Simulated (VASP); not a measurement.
# BaS (F-43m) in VASP: further runs

The runs below take BaS through single point, with PBE, PBEsol, r2SCAN.

Program: VASP 6.6.1. These are calculated values, not measurements. Logs are shortened: lines on timing, memory, paths and dates and some standing lists are left out, and cuts for length are marked.

## 1. The cell of the first run

The structure is cubic, space group F-43m (No. 216). The conventional cell has a = 7.039 Å, b = 7.039 Å, c = 7.039 Å, α = 90.00°, β = 90.00°, γ = 90.00°. Within 4.0 Å of Ba (site symmetry -43m) lie 4 S at 3.05 Å. Within 4.0 Å of S (site symmetry -43m) lie 4 Ba at 3.05 Å.

## 2. Single point, PBE

Contents of INCAR:

```
PREC = Accurate
ENCUT = 500
EDIFF = 1E-6
ISMEAR = 0
SIGMA = 0.01
LREAL = False
LASPH = True
NELM = 120
ALGO = Normal
ISIF = 2
LWAVE = False
LCHARG = False
GGA = PE
NBANDS = 15
GGA_COMPAT = False
```

Contents of KPOINTS:

```
Automatic mesh
0
Gamma
  2 2 2
```

Contents of POSCAR:

```
BaS
1.0
    0.0000000000      3.5194117709      3.5194117709
    3.5194117709      0.0000000000      3.5194117709
    3.5194117709      3.5194117709      0.0000000000
Ba S
1 1
Direct
    0.0000000000      0.0000000000      0.0000000000
    0.2500000000      0.2500000000      0.2500000000
```

Potentials or basis: VASP PAW PBE potentials, release 64 (Ba_sv, S).

Command:

```sh
$ cat potpaw_PBE.64/Ba_sv/POTCAR potpaw_PBE.64/S/POTCAR > POTCAR
$ mpirun -np 1 vasp_std > vasp.out
```

OUTCAR:

```text
PREC = Accurate
   ENCUT = 500
   EDIFF = 1E-6
   ISMEAR = 0
   LREAL = False
   LASPH = True
   NELM = 120
   ISIF = 2
   GGA = PE

 ion  position               nearest neighbor table
   1  0.000  0.000  0.000-   2 3.05   2 3.05   2 3.05   2 3.05
   2  0.250  0.250  0.250-   1 3.05   1 3.05   1 3.05   1 3.05

  LATTYP: Found a face centered cubic cell.
 ALAT       =     7.0388235418

  Lattice vectors:

 A1 = (   0.0000000000,   3.5194117709,   3.5194117709)
 A2 = (   3.5194117709,   0.0000000000,   3.5194117709)
 A3 = (   3.5194117709,   3.5194117709,   0.0000000000)

Analysis of symmetry for initial positions (statically):
=====================================================================
 Subroutine PRICEL returns:
 Original cell was already a primitive cell.

 Routine SETGRP: Setting up the symmetry group for a
 face centered cubic supercell.

 Subroutine GETGRP returns: Found 24 space group operations
 (whereof 24 operations were pure point group operations)
 out of a pool of 48 trial point group operations.

The static configuration has the point symmetry T_d .

Analysis of symmetry for dynamics (positions and initial velocities):
=====================================================================
 Subroutine PRICEL returns:
 Original cell was already a primitive cell.

 Routine SETGRP: Setting up the symmetry group for a
 face centered cubic supercell.

 Subroutine GETGRP returns: Found 24 space group operations
 (whereof 24 operations were pure point group operations)
 out of a pool of 48 trial point group operations.

The dynamic configuration has the point symmetry T_d .

 Subroutine INISYM returns: Found 24 space group operations
 (whereof 24 operations are pure point group operations),
 and found     1 'primitive' translations

----------------------------------------------------------------------------------------

                                     Primitive cell

  volume of cell :      87.1847

  direct lattice vectors                    reciprocal lattice vectors
     0.000000000  3.519411771  3.519411771    -0.142069196  0.142069196  0.142069196
     3.519411771  0.000000000  3.519411771     0.142069196 -0.142069196  0.142069196
     3.519411771  3.519411771  0.000000000     0.142069196  0.142069196 -0.142069196

  length of vectors
     4.977199858  4.977199858  4.977199858     0.246071065  0.246071065  0.246071065

  position of ions in fractional coordinates (direct lattice)
     0.000000000  0.000000000  0.000000000
     0.250000000  0.250000000  0.250000000

  ion indices of the primitive-cell ions
   primitive index   ion index
                 1           1
                 2           2

----------------------------------------------------------------------------------------

 KPOINTS: Automatic mesh

Automatic generation of k-mesh.
 Grid dimensions read from file:
 generate k-points for:    2    2    2

 Generating k-lattice:

  Cartesian coordinates                     Fractional coordinates (reciprocal lattice)
    -0.071034598  0.071034598  0.071034598     0.500000000  0.000000000  0.000000000
     0.071034598 -0.071034598  0.071034598     0.000000000  0.500000000  0.000000000
     0.071034598  0.071034598 -0.071034598     0.000000000  0.000000000  0.500000000

  Length of vectors
     0.123035533  0.123035533  0.123035533

  Shift w.r.t. Gamma in fractional coordinates (k-lattice)
     0.000000000  0.000000000  0.000000000

 Subroutine IBZKPT returns following result:
 ===========================================

 Found      3 irreducible k-points:

 Following reciprocal coordinates:
            Coordinates               Weight
  0.000000  0.000000  0.000000      1.000000
  0.500000  0.000000  0.000000      4.000000
  0.500000  0.500000  0.000000      3.000000
   k-points           NKPTS =      3   k-points in BZ     NKDIM =      3   number of bands    NBANDS=     15
   number of dos      NEDOS =    301   number of ions     NIONS =      2
   total plane-waves  NPLWV =  46656
   dimension x,y,z NGX =    36 NGY =   36 NGZ =   36
   dimension x,y,z NGXF=    72 NGYF=   72 NGZF=   72
   ions per type =               1   1
   NGX,Y,Z   is equivalent  to a cutoff of  12.02, 12.02, 12.02 a.u.
   NGXF,Y,Z  is equivalent  to a cutoff of  24.05, 24.05, 24.05 a.u.
 SYSTEM =  unknown system
   PREC   = accura    normal or accurate (medium, high low for compatibility)
   ISTART =      0    job   : 0-new  1-cont  2-samecut
   ICHARG =      2    charge: 1-file 2-atom 10-const
   ISPIN  =      1    spin polarized calculation?
   LNONCOLLINEAR =      F non collinear calculations
   LSORBIT =      F    spin-orbit coupling
   LASPH  =      T    aspherical Exc in radial PAW
   ENCUT  =  500.0 eV  36.75 Ry    6.06 a.u.   9.07  9.07  9.07*2*pi/ulx,y,z
   NELM   =    120;   NELMIN=  2; NELMDL= -5     # of ELM steps
   EDIFF  = 0.1E-05   stopping-criterion for ELM
   LREAL  =      F    real-space projection
   EDIFFG = 0.1E-04   stopping-criterion for IOM
   NSW    =      0    number of steps for IOM
   IBRION =     -1    ionic relax: 0-MD 1-quasi-New 2-CG
   NFREE  =      0    steps in history (QN), initial steepest desc. (CG)
   ISIF   =      2    stress and relaxation
   ISYM   =      2    0-nonsym 1-usesym 2-fastsym
   POTIM  = 0.5000    time-step for ionic-motion
   TEBEG  =    0.0;   TEEND  =   0.0 temperature during run
   PSTRESS=    0.0 pullay stress
   NELECT =      16.0000    total number of electrons
   NUPDOWN=      -1.0000    fix difference up-down
   EMIN   =  10.00;   EMAX   =-10.00  energy-range for DOS
   EFERMI =   0.00;   METHOD = LEGACY
   ISMEAR =     0;   SIGMA  =   0.01  broadening in eV -4-tet -1-fermi 0-gaus
   EFERMI_NEDOS =   21; number of points for ismear=-14 and -15
   IALGO  =     38    algorithm
   IMIX   =      4    mixing-type and parameters
     AMIX     =   0.40;   BMIX     =  1.00
     AMIX_MAG =   1.60;   BMIX_MAG =  1.00
  volume/ion in A,a.u.               =      43.59       294.18
  Fermi-wavevector in a.u.,A,eV,Ry     =   0.930325  1.758060 11.775908  0.865505
  Thomas-Fermi vector in A             =   2.056702
   LORBIT       =      0    0 simple, 1 ext, 2 COOP (PROOUT), +10 PAW based schemes
   GGA     = PE    functional components
   LHFCALC =     F    Hartree Fock is set to
   AEXX    =    0.0000 exact exchange contribution
   IVDW    =     0    specifies the selected vdW correction
   LEPSILON=     F    determine dielectric tensor
   LRPA    =     F    only Hartree local field effects (RPA)
 non-spin polarized calculation
 Gauss-broadening in eV      SIGMA  =   0.01
  energy-cutoff  :      500.00
  volume of cell :       87.18
 maximum number of plane-waves:      2229
   NGX = 19   NGY = 19   NGZ = 19

 number of electron      15.9999999 magnetization

 Free energy of the ion-electron system (eV)
  ---------------------------------------------------
  ext. energy  EPLUGINS =         0.00000000
  ---------------------------------------------------
  free energy    TOTEN  =        -9.65169207 eV

  energy without entropy =       -9.65169207  energy(sigma->0) =       -9.65169207

 E-fermi :  -0.0804     XC(G=0):  -7.1491

 val. band max:       -0.1300503770   @ k =   0.5000   0.5000   0.0000
 cond. band min:       2.6249279624   @ k =   0.0000   0.0000   0.0000
 fundamental gap:      2.7549783394
 Fermi energy:        -0.0803712760

 k-point     1 :       0.0000    0.0000    0.0000
  band No.  band energies     occupation
      1     -26.2478      2.00000
      2     -11.4311      2.00000
      3     -11.4311      2.00000
      4     -11.4311      2.00000
      5     -10.0185      2.00000
      6      -0.8043      2.00000
      7      -0.8043      2.00000
      8      -0.8043      2.00000
      9       2.6249      0.00000
     10       4.8859      0.00000
     11       4.8859      0.00000
     12       6.8179      0.00000
     13       6.8179      0.00000
     14       6.8179      0.00000
     15       9.8203      0.00000

 k-point     2 :       0.5000    0.0000    0.0000
  band No.  band energies     occupation
      1     -26.2333      2.00000
      2     -12.0425      2.00000
      3     -11.4701      2.00000
      4     -11.4701      2.00000
      5      -9.3944      2.00000
      6      -0.7248      2.00000
      7      -0.5465      2.00000
      8      -0.5465      2.00000
      9       4.3044      0.00000
     10       5.0872      0.00000
     11       5.0872      0.00000
     12       5.2927      0.00000
     13       6.2158      0.00000
     14       6.2158      0.00000
     15       8.4041      0.00000

 k-point     3 :       0.5000    0.5000    0.0000
  band No.  band energies     occupation
      1     -26.2285      2.00000
      2     -12.1242      2.00000
      3     -11.5276      2.00000
      4     -11.5276      2.00000
      5      -9.2107      2.00000
      6      -1.2082      2.00000
      7      -0.1301      2.00000
      8      -0.1301      2.00000
      9       3.3037      0.00000
     10       4.4144      0.00000
     11       6.1267      0.00000
     12       6.1267      0.00000
     13       6.1724      0.00000
     14       8.3336      0.00000
     15       8.6241      0.00000

------------------------ aborting loop because EDIFF is reached ----------------------------------------

  FORCE on cell =-STRESS in cart. coord.  units (eV):
  Direction    XX          YY          ZZ          XY          YZ          ZX
  --------------------------------------------------------------------------------------
  -------------------------------------------------------------------------------------
  Total        0.3933875      0.3933875      0.3933875     -0.0000000     -0.0000000      0.0000000
  in kB        7.2292113      7.2292113      7.2292113     -0.0000000     -0.0000000      0.0000000
  external PRESSURE =       7.2292113 kB  Pullay stress =       0.0000000 kB

 VOLUME and BASIS-vectors are now :
 -----------------------------------------------------------------------------
  energy-cutoff  :      500.00
  volume of cell :       87.18
      direct lattice vectors                 reciprocal lattice vectors
     0.000000000  3.519411771  3.519411771    -0.142069196  0.142069196  0.142069196
     3.519411771  0.000000000  3.519411771     0.142069196 -0.142069196  0.142069196
     3.519411771  3.519411771  0.000000000     0.142069196  0.142069196 -0.142069196

 POSITION                                       TOTAL-FORCE (eV/Angst)
 -----------------------------------------------------------------------------------
      0.00000      0.00000      0.00000        -0.000000     -0.000000     -0.000000
      1.75971      1.75971      1.75971         0.000000      0.000000      0.000000
 -----------------------------------------------------------------------------------
    total drift:                               -0.000000     -0.000000     -0.000000

  FREE ENERGIE OF THE ION-ELECTRON SYSTEM (eV)
  ---------------------------------------------------
  free  energy   TOTEN  =        -9.6516920683 eV

  energy  without entropy=       -9.6516920683  energy(sigma->0) =       -9.65169207
```

Run time: 10 s. Hardware: 1 thread of Intel Xeon 8259CL, shared host; peak memory 0.2 GiB.

What came out:

- Free energy: -9.6517 eV
- Pressure: 0.7 GPa
- Band gap on the k mesh: 2.75 eV, indirect (least direct gap 3.43 eV)

Caveat: the k points lie up to 0.77 Å⁻¹ apart; spin-orbit coupling is left out, which moves the levels of the heavy elements. A k mesh can miss the band edges.

## 3. Single point, PBEsol

Contents of INCAR:

```
ALGO     = Normal         # electronic algorithm
EDIFF    = 1E-6           # SCF threshold, eV
ENCUT    = 500            # plane-wave cutoff, eV
GGA      = PS             # functional
GGA_COMPAT= F            
ISIF     = 2              # what is computed and relaxed
ISMEAR   = 0              # smearing method
LASPH    = T              # aspherical terms in the spheres
LCHARG   = F              # write CHGCAR
LREAL    = F              # projectors in reciprocal space
LWAVE    = F              # write WAVECAR
NBANDS   = 15             # bands
NELM     = 120            # most SCF steps
PREC     = Accurate       # precision mode
SIGMA    = 0.01           # smearing width, eV
```

Contents of KPOINTS:

```
k-points
0
Gamma
  2 2 2
```

POSCAR is that of step 2.

Potentials or basis: VASP PAW PBE potentials, release 64 (Ba_sv, S).

Command:

```sh
$ cat potpaw_PBE.64/Ba_sv/POTCAR potpaw_PBE.64/S/POTCAR > POTCAR
$ mpirun -np 1 vasp_std > vasp.out
```

Wall time 9.6 s (1 thread of Intel Xeon 8259CL, shared host); peak memory 0.2 GiB.

It converged, with:

| Quantity | Value |
| --- | --- |
| Free energy | -10.0662 eV |
| Pressure | -0.4 GPa |
| Band gap on the k mesh | 2.63 eV, indirect (least direct gap 3.31 eV) |

Levels at points of the mesh, in eV from the valence-band top:
```csv
k point,band 4,band 5,band 6,band 7,band 8,band 9,band 10,band 11,band 12,band 13
"(0.00, 0.00, 0.00)",-11.27,-9.87,-0.68,-0.68,-0.68,2.63,4.97,4.97,6.92,6.92
"(0.50, 0.00, 0.00)",-11.31,-9.23,-0.62,-0.42,-0.42,4.37,5.16,5.16,5.29,6.32
"(0.50, 0.50, 0.00)",-11.37,-9.05,-1.11,0.00,0.00,3.35,4.47,6.23,6.23,6.27
```

Caveat: the k points lie up to 0.77 Å⁻¹ apart; the PAW data sets were made with another functional, which shifts forces and pressure a little; spin-orbit coupling is left out, which moves the levels of the heavy elements. PBEsol gaps usually lie below the measured ones, often by a third to a half.

## 4. Single point, r2SCAN

POSCAR is that of step 3.

Contents of INCAR.step1:

```
PREC = Accurate
ENCUT = 550
ISMEAR = 0
SIGMA = 0.01
LREAL = F
LASPH = T
NELM = 120
NBANDS = 15
GGA = PE
ALGO = Normal
EDIFF = 1E-5
LWAVE = T
LCHARG = F
GGA_COMPAT = F
```

Contents of INCAR.step2:

```
PREC = Accurate
ENCUT = 550
EDIFF = 1E-6
ISMEAR = 0
SIGMA = 0.01
LREAL = F
LASPH = T
NELM = 120
ALGO = Normal
ISIF = 2
LWAVE = F
LCHARG = T
METAGGA = R2SCAN
LMIXTAU = T
LELF = T
LVHAR = T
NBANDS = 15
ISTART = 1
GGA_COMPAT = F
```

Contents of KPOINTS:

```
regular mesh
0
Gamma
  4 4 4
```

Command:

```sh
$ cat potpaw_PBE.64/Ba_sv/POTCAR potpaw_PBE.64/S/POTCAR > POTCAR
$ cp INCAR.step1 INCAR
$ mpirun -np 1 vasp_std > vasp.out
$ cp INCAR.step2 INCAR
$ mpirun -np 1 vasp_std > vasp.out
```

It took 2.1 min on 1 thread of Intel Xeon 8259CL, shared host; peak memory 0.25 GiB.

Results (log left out):

```yaml
Free_energy: -38.6164 eV
Pressure: 0.4 GPa
Band_gap_on_the_k_mesh: 3.08 eV, indirect (least direct gap 3.67 eV)
```

Levels at points of the mesh, in eV from the valence-band top:
```
           k point  band 6  band 7  band 8  band 9  band 10  band 11
(0.00, 0.00, 0.00)   -0.68   -0.68   -0.68    3.08     5.55     5.55
(0.50, 0.00, 0.00)   -0.60   -0.42   -0.42    4.75     5.72     5.72
(0.50, 0.50, 0.00)   -1.08   -0.01   -0.01    3.71     4.99     6.82
```

Caveat: the PAW data sets were made with another functional, which shifts forces and pressure a little; spin-orbit coupling is left out, which moves the levels of the heavy elements.

## 5. The runs side by side

| level | k mesh | cutoff (eV) | gap on the mesh (eV) | pressure (GPa) |
| --- | --- | --- | --- | --- |
| PBE | 2 × 2 × 2 | 500 | 2.75 | 0.7 |
| PBEsol | 2 × 2 × 2 | 500 | 2.63 | -0.4 |
| r2SCAN | 4 × 4 × 4 | 550 | 3.08 | 0.4 |

Alike in all rows: task single point; potentials or basis VASP PAW PBE potentials, release 64 (Ba_sv, S); no spin polarisation; cell as given; smearing gaussian 0.01 eV.

Caveats: some runs use coarse meshes; spin-orbit coupling is left out, which moves the levels of the heavy elements; the PAW data sets were made with another functional, which shifts forces and pressure a little (some runs).

Absolute energies hang on the potentials; compare differences alone.
